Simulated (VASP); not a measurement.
# TmSb2Cl2 (P-3m1) in VASP: relaxation of cell and atoms with PBE

Aim: the relaxation of cell and atoms of TmSb2Cl2 with PBE.

All numbers are computed with VASP 6.6.1; they aren't measurements. Logs are shortened: lines on timing, memory, paths and dates and some standing lists are left out, and cuts for length are marked.

## (1) The cell of the first run

Symmetry: P-3m1, No. 164, trigonal system. The conventional cell has a = 5.474 Å, b = 5.474 Å, c = 6.976 Å, α = 90.00°, β = 90.00°, γ = 120.00°. Tm (site symmetry -3m) has 6 Sb at 3.19 Å and 6 Cl at 3.80 Å within 4.2 Å. Sb (site symmetry 3m) has 1 Cl at 2.53 Å and 3 Tm at 3.19 Å and 3 Sb at 3.28 Å within 3.3 Å. Cl (site symmetry 3m) has 1 Sb at 2.53 Å within 3.3 Å.

The cell was generated, and may not be a known phase.

## (2) Relaxation of cell and atoms, PBE

Input file INCAR:

```
SYSTEM = TmSb2Cl2
PREC = Accurate ; ENCUT = 500
EDIFF = 1E-7 ; ISMEAR = 0
SIGMA = 0.1 ; LREAL = .FALSE.
LASPH = .TRUE. ; NELM = 200
ALGO = Normal ; ISIF = 3
LWAVE = .FALSE. ; LCHARG = .FALSE.
GGA = PE ; IBRION = 2
NSW = 100 ; EDIFFG = -0.01
GGA_COMPAT = .FALSE. ; NELMIN = 4
LMAXMIX = 6
```

Input file KPOINTS:

```
Automatic mesh
0
G
  12 12 6
  0 0 0
```

Input file POSCAR:

```
TmSb2Cl2
1.0
    5.4742924156      0.0000000000      0.0000000000
   -2.7371462078      4.7408762997      0.0000000000
    0.0000000000      0.0000000000      6.9758504665
Tm Sb Cl
1 2 2
Direct
    0.0000000000      0.0000000000      0.5000000000
    0.6666666667      0.3333333333      0.5618162842
    0.3333333333      0.6666666667      0.4381837158
    0.6666666667      0.3333333333      0.1986100109
    0.3333333333      0.6666666667      0.8013899891
```

Potentials or basis: VASP PAW PBE potentials, release 64 (Tm_3, Sb, Cl), 4f in core.

The run is started by

```bash
$ cat potpaw_PBE.64/Tm_3/POTCAR potpaw_PBE.64/Sb/POTCAR potpaw_PBE.64/Cl/POTCAR > POTCAR
$ mpirun -np 1 vasp_std > vasp.out
```

OUTCAR:

```text
SYSTEM = TmSb2Cl2
   PREC = Accurate
   ENCUT = 500
   EDIFF = 1E-7
   ISMEAR = 0
   LREAL = .FALSE.
   LASPH = .TRUE.
   NELM = 200
   ISIF = 3
   GGA = PE
   IBRION = 2
   NSW = 100
   EDIFFG = -0.01
   NELMIN = 4

 ion  position               nearest neighbor table
   1  0.000  0.000  0.500-   2 3.19   3 3.19   2 3.19   3 3.19   2 3.19   3 3.19
   2  0.667  0.333  0.562-   4 2.53   1 3.19   1 3.19   1 3.19   3 3.28   3 3.28   3 3.28
   3  0.333  0.667  0.438-   5 2.53   1 3.19   1 3.19   1 3.19   2 3.28   2 3.28   2 3.28
   4  0.667  0.333  0.199-   2 2.53
   5  0.333  0.667  0.801-   3 2.53

  LATTYP: Found a hexagonal cell.
 ALAT       =     5.4742924156
 C/A-ratio  =     1.2742926276

  Lattice vectors:

 A1 = (   5.4742924156,   0.0000000000,   0.0000000000)
 A2 = (  -2.7371462078,   4.7408762997,   0.0000000000)
 A3 = (   0.0000000000,   0.0000000000,   6.9758504665)

Analysis of symmetry for initial positions (statically):
=====================================================================
 Subroutine PRICEL returns:
 Original cell was already a primitive cell.

 Routine SETGRP: Setting up the symmetry group for a
 hexagonal supercell.

 Subroutine GETGRP returns: Found 12 space group operations
 (whereof 12 operations were pure point group operations)
 out of a pool of 24 trial point group operations.

The static configuration has the point symmetry D_3d.

Analysis of symmetry for dynamics (positions and initial velocities):
=====================================================================
 Subroutine PRICEL returns:
 Original cell was already a primitive cell.

 Routine SETGRP: Setting up the symmetry group for a
 hexagonal supercell.

 Subroutine GETGRP returns: Found 12 space group operations
 (whereof 12 operations were pure point group operations)
 out of a pool of 24 trial point group operations.

The dynamic configuration has the point symmetry D_3d.

 Subroutine INISYM returns: Found 12 space group operations
 (whereof 12 operations are pure point group operations),
 and found     1 'primitive' translations

----------------------------------------------------------------------------------------

                                     Primitive cell

  volume of cell :     181.0439

  direct lattice vectors                    reciprocal lattice vectors
     5.474292416  0.000000000  0.000000000     0.182672010  0.105465734  0.000000000
    -2.737146208  4.740876300  0.000000000     0.000000000  0.210931469  0.000000000
     0.000000000  0.000000000  6.975850466     0.000000000  0.000000000  0.143351697

  length of vectors
     5.474292416  5.474292416  6.975850466     0.210931469  0.210931469  0.143351697

  position of ions in fractional coordinates (direct lattice)
     0.000000000  0.000000000  0.500000000
     0.666666667  0.333333333  0.561816284
     0.333333333  0.666666667  0.438183716
     0.666666667  0.333333333  0.198610011
     0.333333333  0.666666667  0.801389989

  ion indices of the primitive-cell ions
   primitive index   ion index
                 1           1
                 2           2
                 3           3
                 4           4
                 5           5

----------------------------------------------------------------------------------------

 KPOINTS: Automatic mesh

Automatic generation of k-mesh.
 Grid dimensions read from file:
 generate k-points for:   12   12    6

 Generating k-lattice:

  Cartesian coordinates                     Fractional coordinates (reciprocal lattice)
[... 60 lines left out ...]
   EDIFF  = 0.1E-06   stopping-criterion for ELM
   LREAL  =      F    real-space projection
   EDIFFG = -.1E-01   stopping-criterion for IOM
   NSW    =    100    number of steps for IOM
   IBRION =      2    ionic relax: 0-MD 1-quasi-New 2-CG
   NFREE  =      1    steps in history (QN), initial steepest desc. (CG)
   ISIF   =      3    stress and relaxation
   ISYM   =      2    0-nonsym 1-usesym 2-fastsym
   POTIM  = 0.5000    time-step for ionic-motion
   TEBEG  =    0.0;   TEEND  =   0.0 temperature during run
   PSTRESS=    0.0 pullay stress
   NELECT =      33.0000    total number of electrons
   NUPDOWN=      -1.0000    fix difference up-down
   EMIN   =  10.00;   EMAX   =-10.00  energy-range for DOS
   EFERMI =   0.00;   METHOD = LEGACY
   ISMEAR =     0;   SIGMA  =   0.10  broadening in eV -4-tet -1-fermi 0-gaus
   EFERMI_NEDOS =   21; number of points for ismear=-14 and -15
   IALGO  =     38    algorithm
   IMIX   =      4    mixing-type and parameters
     AMIX     =   0.40;   BMIX     =  1.00
     AMIX_MAG =   1.60;   BMIX_MAG =  1.00
  volume/ion in A,a.u.               =      36.21       244.35
  Fermi-wavevector in a.u.,A,eV,Ry     =   0.928221  1.754084 11.722710  0.861595
  Thomas-Fermi vector in A             =   2.054375
   LORBIT       =      0    0 simple, 1 ext, 2 COOP (PROOUT), +10 PAW based schemes
   GGA     = PE    functional components
   LHFCALC =     F    Hartree Fock is set to
   AEXX    =    0.0000 exact exchange contribution
   IVDW    =     0    specifies the selected vdW correction
   LEPSILON=     F    determine dielectric tensor
   LRPA    =     F    only Hartree local field effects (RPA)
 conjugate gradient relaxation of ions
 non-spin polarized calculation
 Gauss-broadening in eV      SIGMA  =   0.10
  energy-cutoff  :      500.00
  volume of cell :      181.04
 maximum number of plane-waves:      4623
   NGX = 19   NGY = 19   NGZ = 25

--------------------------------------- Ionic step        1  -------------------------------------------

 number of electron      32.9999999 magnetization

 Free energy of the ion-electron system (eV)
  ---------------------------------------------------
  ext. energy  EPLUGINS =         0.00000000
  ---------------------------------------------------
  free energy    TOTEN  =       -18.51577445 eV

  energy without entropy =      -18.50423366  energy(sigma->0) =      -18.51000406

------------------------ aborting loop because EDIFF is reached ----------------------------------------

  FORCE on cell =-STRESS in cart. coord.  units (eV):
  Direction    XX          YY          ZZ          XY          YZ          ZX
  --------------------------------------------------------------------------------------
  -------------------------------------------------------------------------------------
  Total        0.2131393      0.2131393     -0.1254012     -0.0000000      0.0000000      0.0000000
  in kB        1.8862114      1.8862114     -1.1097583     -0.0000000      0.0000000      0.0000000
  external PRESSURE =       0.8875548 kB  Pullay stress =       0.0000000 kB

 VOLUME and BASIS-vectors are now :
 -----------------------------------------------------------------------------
  energy-cutoff  :      500.00
  volume of cell :      181.04
      direct lattice vectors                 reciprocal lattice vectors
     5.474292416  0.000000000  0.000000000     0.182672010  0.105465734  0.000000000
    -2.737146208  4.740876300  0.000000000     0.000000000  0.210931469  0.000000000
     0.000000000  0.000000000  6.975850466     0.000000000  0.000000000  0.143351697

 POSITION                                       TOTAL-FORCE (eV/Angst)
 -----------------------------------------------------------------------------------
      0.00000      0.00000      3.48793        -0.000000      0.000000      0.000000
      2.73715      1.58029      3.91915        -0.000000      0.000000     -0.000523
     -0.00000      3.16058      3.05670        -0.000000      0.000000      0.000523
      2.73715      1.58029      1.38547         0.000000     -0.000000      0.027726
     -0.00000      3.16058      5.59038        -0.000000      0.000000     -0.027726
 -----------------------------------------------------------------------------------
    total drift:                               -0.000000     -0.000000     -0.000000

  FREE ENERGIE OF THE ION-ELECTRON SYSTEM (eV)
  ---------------------------------------------------
  free  energy   TOTEN  =       -18.5157744482 eV

  energy  without entropy=      -18.5042336627  energy(sigma->0) =      -18.51000406

--------------------------------------- Ionic step        2  -------------------------------------------

 number of electron      32.9999997 magnetization

 Free energy of the ion-electron system (eV)
  ---------------------------------------------------
  ext. energy  EPLUGINS =         0.00000000
  ---------------------------------------------------
  free energy    TOTEN  =       -18.51633486 eV

  energy without entropy =      -18.50481837  energy(sigma->0) =      -18.51057662

 E-fermi :   2.8486     XC(G=0):  -7.7002

 val. band max:        2.8445294206   @ k =   0.1667   0.1667   0.0000
 cond. band min:       2.8696612132   @ k =   0.5000   0.0000   0.3333
 fundamental gap:      0.0251317926
 Fermi energy:         2.8486468094

 k-point     1 :       0.0000    0.0000    0.0000
  band No.  band energies     occupation
      1     -24.2139      2.00000
      2     -23.6736      2.00000
      3     -23.6736      2.00000
      4     -13.0936      2.00000
      5     -12.8917      2.00000
      6      -7.5986      2.00000
[... 541 lines left out ...]
     19       4.0756      0.00000
     20       4.4708      0.00000

 [... further k-points ...]
[... 5 lines left out ...]
  --------------------------------------------------------------------------------------
  -------------------------------------------------------------------------------------
  Total        0.0021759      0.0021759     -0.0134293      0.0000000      0.0000000     -0.0000000
  in kB        0.0192001      0.0192001     -0.1185008      0.0000000      0.0000000     -0.0000000
  external PRESSURE =      -0.0267002 kB  Pullay stress =       0.0000000 kB

 VOLUME and BASIS-vectors are now :
 -----------------------------------------------------------------------------
  energy-cutoff  :      500.00
  volume of cell :      181.57
      direct lattice vectors                 reciprocal lattice vectors
     5.485550195 -0.000000000  0.000000000     0.182297120  0.105249291  0.000000000
    -2.742775098  4.750625823 -0.000000000     0.000000000  0.210498582  0.000000000
    -0.000000000  0.000000000  6.967410126    -0.000000000  0.000000000  0.143525353

 POSITION                                       TOTAL-FORCE (eV/Angst)
 -----------------------------------------------------------------------------------
      5.48555     -0.00000      3.48371        -0.000000      0.000000      0.000000
      2.74278      1.58354      3.91438        -0.000000     -0.000000      0.005457
     -0.00000      3.16708      3.05303         0.000000     -0.000000     -0.005457
      2.74278      1.58354      1.38513        -0.000000     -0.000000      0.001090
     -0.00000      3.16708      5.58228         0.000000      0.000000     -0.001090
 -----------------------------------------------------------------------------------
    total drift:                                0.000000     -0.000000     -0.000000

  FREE ENERGIE OF THE ION-ELECTRON SYSTEM (eV)
  ---------------------------------------------------
  free  energy   TOTEN  =       -18.5163348595 eV

  energy  without entropy=      -18.5048183748  energy(sigma->0) =      -18.51057662

 reached required accuracy - stopping structural energy minimisation
```

Wall time 13 min (1 thread of Intel Xeon Platinum 8375C at 2.90GHz (Ice Lake), shared host); peak memory 0.57 GiB.

What came out:

```
Free energy                           : -18.5163 eV
Relaxed volume                        : 36.31 Å³/atom
Relaxed cell                          : a = 5.486 Å, b = 5.486 Å, c = 6.967 Å, α = 90.00°, β = 90.00°, γ = 120.00°
Space group after relaxing (to 0.1 Å) : P-3m1 (No. 164)
Energy gained by relaxing             : 0.1 meV/atom
Ionic steps                           : 2
Pressure after relaxing               : 0.0 GPa
Largest force after relaxing          : 0.005 eV/Å
Band gap on the k mesh                : zero (an odd number of electrons rules out a gap without spin polarisation)
```

Forces in eV/Å, atoms in the order of the input:
```
Tm   0.000  0.000  0.000
Sb   0.000  0.000  0.005
Sb   0.000  0.000 -0.005
Cl   0.000  0.000  0.001
Cl   0.000  0.000 -0.001
```

Step by step:
| step | energy change (eV) | largest force (eV/Å) | pressure (GPa) | volume (Å³) |
| --- | --- | --- | --- | --- |
| 1 | 0.0000 | 0.0277 | 0.09 | 181.04 |
| 2 | -0.0006 | 0.0055 | 0.00 | 181.57 |

Final structure:
```cif
data_structure
_symmetry_space_group_name_H-M 'P 1'
_symmetry_Int_Tables_number 1
_cell_length_a 5.4856
_cell_length_b 5.4856
_cell_length_c 6.9674
_cell_angle_alpha 90.000
_cell_angle_beta 90.000
_cell_angle_gamma 120.000
_cell_volume 181.57
loop_
_atom_site_label
_atom_site_type_symbol
_atom_site_fract_x
_atom_site_fract_y
_atom_site_fract_z
_atom_site_occupancy
Tm1 Tm 0.00000 0.00000 0.50000 1
Sb1 Sb 0.66667 0.33333 0.56181 1
Sb2 Sb 0.33333 0.66667 0.43819 1
Cl1 Cl 0.66667 0.33333 0.19880 1
Cl2 Cl 0.33333 0.66667 0.80120 1
```

Caveat: spin-orbit coupling is left out, which moves the levels of the heavy elements; the 4f electrons are frozen in the core, so they carry no moment and show no levels; an odd number of electrons without spin polarisation forces a metal; a magnetic or distorted state may lie lower; the run has no spin polarisation. Spin polarisation is off, so any magnetic state and its effect on volume and gap are missing.

The gap in the log of VASP goes by the Fermi energy; the results here count the filled bands.